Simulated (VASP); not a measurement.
# Be in VASP: single point with PBE+D3(BJ)

Aim: the single point of Be with PBE+D3(BJ).

Program: VASP 6.6.1. These are calculated values, not measurements. Logs are shortened: lines on timing, memory, paths and dates and some standing lists are left out, and cuts for length are marked.

### 1 The cell of the first run

The cell holds a slab with vacuum, 24 atoms: a = 4.580 Å, b = 6.870 Å, c = 17.383 Å, α = 90.00°, β = 90.00°, γ = 60.00°.

### 2 Single point, PBE+D3(BJ)

Contents of INCAR:

```
SYSTEM = Be
PREC = Accurate
ENCUT = 520
EDIFF = 1E-6
ISMEAR = -1
SIGMA = 0.05
LREAL = .False.
LASPH = .True.
NELM = 120
ALGO = Normal
ISIF = 2
LWAVE = .False.
LCHARG = .False.
GGA = PE
IVDW = 12
NBANDS = 42
GGA_COMPAT = .False.
NELMDL = -8
```

Contents of KPOINTS:

```
Automatic mesh
0
Gamma
  3 2 1
  0 0 0
```

Contents of POSCAR:

```
Be
1.0
    4.5800000000      0.0000000000      0.0000000000
    3.4350000000      5.9495950000      0.0000000000
    0.0000000000      0.0000000000     17.3826450000
Be
24
Direct
   -0.1666626048      0.2222168064      0.0575286442
    0.3333373952      0.2222168064      0.0575286442
   -0.1666628149      0.5555504198      0.0575286442
    0.3333371851      0.5555504198      0.0575286442
   -0.1666630250      0.8888840333      0.0575286442
    0.3333369750      0.8888840333      0.0575286442
    0.0094459722     -0.0094796368      0.1689731338
    0.4887458718      0.0203039030      0.1663153105
   -0.0174752185      0.3473177586      0.1663555805
    0.4945228832      0.3316696347      0.1652050076
    0.0189754964      0.6643645492      0.1695196560
    0.5122000181      0.6798614023      0.1626622416
   -0.1343240173      0.2255615718      0.2690902334
    0.3249103664      0.2387221315      0.2683998897
   -0.1429132376      0.5449614638      0.2671917881
    0.3577672523      0.5611138237      0.2640449713
   -0.1510366713      0.8739586476      0.2621120088
    0.3797250960      0.8783286930      0.2716445052
    0.0185523263     -0.0031934947      0.3643864326
    0.5337924360     -0.0015631316      0.3752133234
    0.0305697568      0.3156013140      0.3710137324
    0.5050603638      0.3270810870      0.3757483398
    0.0220812985      0.6652889819      0.3767493382
    0.5450580087      0.6294714178      0.3728891662
```

Potentials or basis: VASP PAW PBE potentials, release 64 (Be).

On the command line:

```console
cat potpaw_PBE.64/Be/POTCAR > POTCAR
mpirun -np 1 vasp_std > vasp.out
```

OUTCAR:

```text
SYSTEM = Be
   PREC = Accurate
   ENCUT = 520
   EDIFF = 1E-6
   ISMEAR = -1
   LREAL = .False.
   LASPH = .True.
   NELM = 120
   ISIF = 2
   GGA = PE
   IVDW = 12
   NELMDL = -8
 IVDW          = 12

 ion  position               nearest neighbor table
   1  0.833  0.222  0.058-   6 2.29   5 2.29   2 2.29   2 2.29   3 2.29   4 2.29  10 2.30   9 2.32
                             7 2.38
   2  0.333  0.222  0.058-   8 2.24  10 2.27   5 2.29   6 2.29   1 2.29   1 2.29   4 2.29   3 2.29
                             9 2.35
   3  0.833  0.556  0.058-  12 2.23   9 2.26   4 2.29   4 2.29   1 2.29   2 2.29   6 2.29   5 2.29
[... 9 lines left out ...]
   8  0.489  0.020  0.166-  10 2.15  14 2.20  17 2.20   2 2.24  18 2.24   9 2.28  12 2.29   7 2.29
                             7 2.30   5 2.34   6 2.35
   9  0.983  0.347  0.166-  15 2.11  13 2.15  12 2.22  14 2.23   3 2.26  11 2.27   8 2.28  10 2.29
                            10 2.29   1 2.32   2 2.35
  10  0.495  0.332  0.165-   8 2.15  14 2.17  16 2.20  11 2.24   2 2.27   9 2.29   9 2.29   4 2.30
                             1 2.30  13 2.33   7 2.35
  11  0.019  0.664  0.170-  17 2.04  16 2.12  15 2.17   7 2.22  10 2.24   9 2.27  12 2.27   4 2.31
                            12 2.32   5 2.36
  12  0.512  0.680  0.163-  16 2.20   6 2.21   9 2.22   7 2.23   3 2.23  18 2.23  11 2.27  15 2.28
                             8 2.29  11 2.32   4 2.33
  13  0.866  0.226  0.269-  21 2.14  19 2.15  14 2.15   9 2.15  15 2.18   7 2.24  16 2.32  10 2.33
                            22 2.35  18 2.37
  14  0.325  0.239  0.268-  15 2.12  21 2.14  13 2.15  10 2.17   8 2.20   9 2.23  22 2.24  16 2.30
                            20 2.35  18 2.36
  15  0.857  0.545  0.267-   9 2.11  14 2.12  11 2.17  13 2.18  24 2.22  16 2.23  18 2.24  17 2.24
                            21 2.26  12 2.28  23 2.35  16 2.35
  16  0.358  0.561  0.264-  11 2.12  10 2.20  12 2.20  24 2.22  15 2.23  18 2.24  17 2.25  14 2.30
                            13 2.32  15 2.35  23 2.37
  17  0.849  0.874  0.262-  11 2.04   7 2.10  18 2.14   8 2.20  15 2.24  16 2.25  19 2.27  20 2.33
                            23 2.35
  18  0.380  0.878  0.272-  17 2.14  19 2.16  12 2.23  16 2.24  20 2.24  15 2.24   8 2.24  24 2.30
                             7 2.31  14 2.36  13 2.37
  19  0.019  0.997  0.364-  13 2.15  18 2.16  21 2.22  20 2.22  17 2.27  23 2.28  22 2.32  20 2.37

  20  0.534  0.998  0.375-  22 2.19  19 2.22  18 2.24  21 2.25  23 2.26  17 2.33  14 2.35  19 2.37

  21  0.031  0.316  0.371-  13 2.14  14 2.14  24 2.19  22 2.22  19 2.22  20 2.25  15 2.26  22 2.37
                            23 2.39
  22  0.505  0.327  0.376-  24 2.18  20 2.19  21 2.22  14 2.24  23 2.27  19 2.32  13 2.35  21 2.37

  23  0.022  0.665  0.377-  20 2.26  22 2.27  19 2.28  24 2.28  24 2.32  15 2.35  17 2.35  16 2.37
                            21 2.39
  24  0.545  0.629  0.373-  22 2.18  21 2.19  15 2.22  16 2.22  23 2.28  18 2.30  23 2.32

  LATTYP: Found a simple monoclinic cell.
 ALAT       =     4.5800000000
 B/A-ratio  =     3.7953373362
 C/A-ratio  =     1.3228757576
 COS(beta)  =    -0.1889822219

  Lattice vectors:

 A1 = (   4.5800000000,   0.0000000000,   0.0000000000)
 A2 = (   0.0000000000,   0.0000000000, -17.3826450000)
 A3 = (  -1.1450000000,   5.9495950000,   0.0000000000)

Analysis of symmetry for initial positions (statically):
=====================================================================
 Subroutine PRICEL returns:
 Original cell was already a primitive cell.

 Routine SETGRP: Setting up the symmetry group for a
 simple monoclinic supercell.

 Subroutine GETGRP returns: Found  1 space group operations
 (whereof  1 operations were pure point group operations)
 out of a pool of  4 trial point group operations.

The static configuration has the point symmetry C_1 .

Analysis of symmetry for dynamics (positions and initial velocities):
=====================================================================
 Subroutine PRICEL returns:
 Original cell was already a primitive cell.

 Routine SETGRP: Setting up the symmetry group for a
 simple monoclinic supercell.

 Subroutine GETGRP returns: Found  1 space group operations
 (whereof  1 operations were pure point group operations)
 out of a pool of  4 trial point group operations.

The dynamic configuration has the point symmetry C_1 .

 Subroutine INISYM returns: Found  1 space group operations
 (whereof  1 operations are pure point group operations),
 and found     1 'primitive' translations

----------------------------------------------------------------------------------------

                                     Primitive cell

  volume of cell :     473.6622

  direct lattice vectors                    reciprocal lattice vectors
[... 73 lines left out ...]
     0.000000000  0.000000000  0.057528644     0.000000000  0.000000000  1.000000000

  Length of vectors
     0.084039339  0.084039334  0.057528644

  Shift w.r.t. Gamma in fractional coordinates (k-lattice)
     0.000000000  0.000000000  0.000000000

 -----------------------------------------------------------------------------
|                                                                             |
|           W    W    AA    RRRRR   N    N  II  N    N   GGGG   !!!           |
|           W    W   A  A   R    R  NN   N  II  NN   N  G    G  !!!           |
|           W    W  A    A  R    R  N N  N  II  N N  N  G       !!!           |
|           W WW W  AAAAAA  RRRRR   N  N N  II  N  N N  G  GGG   !            |
|           WW  WW  A    A  R   R   N   NN  II  N   NN  G    G                |
|           W    W  A    A  R    R  N    N  II  N    N   GGGG   !!!           |
|                                                                             |
|     Your reciprocal lattice and k-lattice belong to different lattice       |
|     classes:                                                                |
|                                                                             |
|        The reciprocal lattice is simple monoclinic,                         |
|        whereas your k-lattice is hexagonal.                                 |
|                                                                             |
|     Results are often still useful ...                                      |
|                                                                             |
 -----------------------------------------------------------------------------

 Subroutine IBZKPT returns following result:
 ===========================================

 Found      4 irreducible k-points:

 Following reciprocal coordinates:
            Coordinates               Weight
  0.000000  0.000000  0.000000      1.000000
  0.333333  0.000000  0.000000      2.000000
  0.000000  0.500000  0.000000      1.000000
  0.333333  0.500000  0.000000      2.000000
   k-points           NKPTS =      4   k-points in BZ     NKDIM =      4   number of bands    NBANDS=     42
   number of dos      NEDOS =    301   number of ions     NIONS =     24
   total plane-waves  NPLWV = 272160
   dimension x,y,z NGX =    36 NGY =   54 NGZ =  140
   dimension x,y,z NGXF=    72 NGYF=  108 NGZF=  280
   ions per type =              24
   NGX,Y,Z   is equivalent  to a cutoff of  13.07, 13.07, 13.39 a.u.
   NGXF,Y,Z  is equivalent  to a cutoff of  26.13, 26.13, 26.78 a.u.
 SYSTEM =  Be
   PREC   = accura    normal or accurate (medium, high low for compatibility)
   ISTART =      0    job   : 0-new  1-cont  2-samecut
   ICHARG =      2    charge: 1-file 2-atom 10-const
   ISPIN  =      1    spin polarized calculation?
   LNONCOLLINEAR =      F non collinear calculations
   LSORBIT =      F    spin-orbit coupling
   LASPH  =      T    aspherical Exc in radial PAW
   ENCUT  =  520.0 eV  38.22 Ry    6.18 a.u.   8.52 12.77 32.32*2*pi/ulx,y,z
   NELM   =    120;   NELMIN=  2; NELMDL= -8     # of ELM steps
   EDIFF  = 0.1E-05   stopping-criterion for ELM
   LREAL  =      F    real-space projection
   EDIFFG = 0.1E-04   stopping-criterion for IOM
   NSW    =      0    number of steps for IOM
   IBRION =     -1    ionic relax: 0-MD 1-quasi-New 2-CG
   NFREE  =      0    steps in history (QN), initial steepest desc. (CG)
   ISIF   =      2    stress and relaxation
   ISYM   =      2    0-nonsym 1-usesym 2-fastsym
   POTIM  = 0.5000    time-step for ionic-motion
   TEBEG  =    0.0;   TEEND  =   0.0 temperature during run
   PSTRESS=    0.0 pullay stress
   NELECT =      48.0000    total number of electrons
   NUPDOWN=      -1.0000    fix difference up-down
   EMIN   =  10.00;   EMAX   =-10.00  energy-range for DOS
   EFERMI =   0.00;   METHOD = LEGACY
   ISMEAR =    -1;   SIGMA  =   0.05  broadening in eV -4-tet -1-fermi 0-gaus
   EFERMI_NEDOS =   21; number of points for ismear=-14 and -15
   IALGO  =     38    algorithm
   IMIX   =      4    mixing-type and parameters
     AMIX     =   0.40;   BMIX     =  1.00
     AMIX_MAG =   1.60;   BMIX_MAG =  1.00
  volume/ion in A,a.u.               =      19.74       133.18
  Fermi-wavevector in a.u.,A,eV,Ry     =   0.763248  1.442330  7.926040  0.582547
  Thomas-Fermi vector in A             =   1.862888
   LORBIT       =      0    0 simple, 1 ext, 2 COOP (PROOUT), +10 PAW based schemes
   GGA     = PE    functional components
   LHFCALC =     F    Hartree Fock is set to
   AEXX    =    0.0000 exact exchange contribution
   IVDW    =    12    specifies the selected vdW correction
   LEPSILON=     F    determine dielectric tensor
   LRPA    =     F    only Hartree local field effects (RPA)
 non-spin polarized calculation
  energy-cutoff  :      520.00
  volume of cell :      473.66
 maximum number of plane-waves:     12830
 NGX is ok and might be reduce to    36

 number of electron      48.0000000 magnetization

 Free energy of the ion-electron system (eV)
  ---------------------------------------------------
  ext. energy  EPLUGINS =         0.00000000
  ---------------------------------------------------
  free energy    TOTEN  =       -83.05405617 eV

  energy without entropy =      -82.95844957  energy(sigma->0) =      -83.00625287

 E-fermi :  -0.4696     XC(G=0):  -5.5045

 val. band max:       -0.4759210068   @ k =   0.0000   0.5000   0.0000
 cond. band min:      -0.4297081223   @ k =   0.3333   0.0000   0.0000
 fundamental gap:      0.0462128844
 Fermi energy:        -0.4696128059

 k-point     1 :       0.0000    0.0000    0.0000
  band No.  band energies     occupation
      1     -10.3985      2.00000
      2      -8.9918      2.00000
      3      -7.2862      2.00000
      4      -7.2398      2.00000
      5      -6.9228      2.00000
      6      -5.8511      2.00000
[... 145 lines left out ...]
     35       3.8693      0.00000
     36       3.9531      0.00000
 [bands above 36 left out]

------------------------ aborting loop because EDIFF is reached ----------------------------------------

 Edisp (eV)   -5.94881

 E8    (eV) :    -2.1476

  FORCE on cell =-STRESS in cart. coord.  units (eV):
  Direction    XX          YY          ZZ          XY          YZ          ZX
  --------------------------------------------------------------------------------------
  -------------------------------------------------------------------------------------
  Total     -18.82339   -20.34332    -1.91768     1.41258     1.75152    -1.99127
  in kB     -63.67071   -68.81192    -6.48660     4.77809     5.92458    -6.73554
  external pressure =      -46.32 kB  Pullay stress =        0.00 kB

 VOLUME and BASIS-vectors are now :
 -----------------------------------------------------------------------------
  energy-cutoff  :      520.00
  volume of cell :      473.66
      direct lattice vectors                 reciprocal lattice vectors
     4.580000000  0.000000000  0.000000000     0.218340611 -0.126059001  0.000000000
     3.435000000  5.949595000  0.000000000     0.000000000  0.168078668  0.000000000
     0.000000000  0.000000000 17.382645000     0.000000000  0.000000000  0.057528644

 POSITION                                       TOTAL-FORCE (eV/Angst)
 -----------------------------------------------------------------------------------
      4.58000      1.32210      1.00000         0.075923     -0.092285      0.116101
      2.29000      1.32210      1.00000        -0.072616      0.202386      0.143301
      5.72500      3.30530      1.00000         0.249055      0.013145      0.119680
      3.43500      3.30530      1.00000         0.078371      0.108920      0.140800
      6.87000      5.28850      1.00000        -0.055716      0.024393      0.134986
      4.58000      5.28850      1.00000         0.032737      0.086545      0.145013
[... 16 lines left out ...]
      2.38640      3.95820      6.54890        -0.116858     -0.157302     -0.357936
      4.65860      3.74510      6.48180         0.019223      0.888758     -0.074652
 -----------------------------------------------------------------------------------
    total drift:                                0.000002     -0.000002     -0.000005

  FREE ENERGIE OF THE ION-ELECTRON SYSTEM (eV)
  ---------------------------------------------------
  free  energy   TOTEN  =       -89.0028616907 eV

  energy  without entropy=      -88.9072550849  energy(sigma->0) =      -88.95505839
```

Wall time 2.9 min (1 thread of Intel Xeon (Emerald Rapids), shared host); peak memory 0.54 GiB.

What came out:

```yaml
Free_energy: -89.0029 eV
Largest_force: 1.104 eV/Å
Band_gap_on_the_k_mesh: zero (bands 24 and 25 overlap by 0.08 eV)
Dispersion_energy_per_atom: -0.248 eV
```

Forces on the atoms (eV/Å):
```
Be   0.076 -0.092  0.116
Be  -0.073  0.202  0.143
Be   0.249  0.013  0.120
Be   0.078  0.109  0.141
Be  -0.056  0.024  0.135
Be   0.033  0.087  0.145
Be   0.430  0.189 -0.241
Be  -0.214 -0.499  0.131
Be   0.382 -0.446 -0.247
Be   0.231 -0.091  0.112
Be  -0.469 -0.042 -0.738
Be   0.047 -0.317  0.393
Be  -0.730 -0.048 -0.506
Be   0.394 -0.723 -0.404
Be   0.071  0.345  0.004
Be  -0.051  0.089  0.217
Be   0.208  0.772  0.762
Be  -0.559 -0.066 -0.510
Be  -0.102 -0.449  0.594
Be  -0.301 -0.096 -0.260
Be   0.029  0.311  0.400
Be   0.426 -0.002 -0.075
Be  -0.117 -0.157 -0.358
Be   0.019  0.889 -0.075
```

Caveat: the k points lie up to 0.53 Å⁻¹ apart; there is no dipole correction, which matters where the two faces differ.

The gap in the log of VASP goes by the Fermi energy; the results here count the filled bands.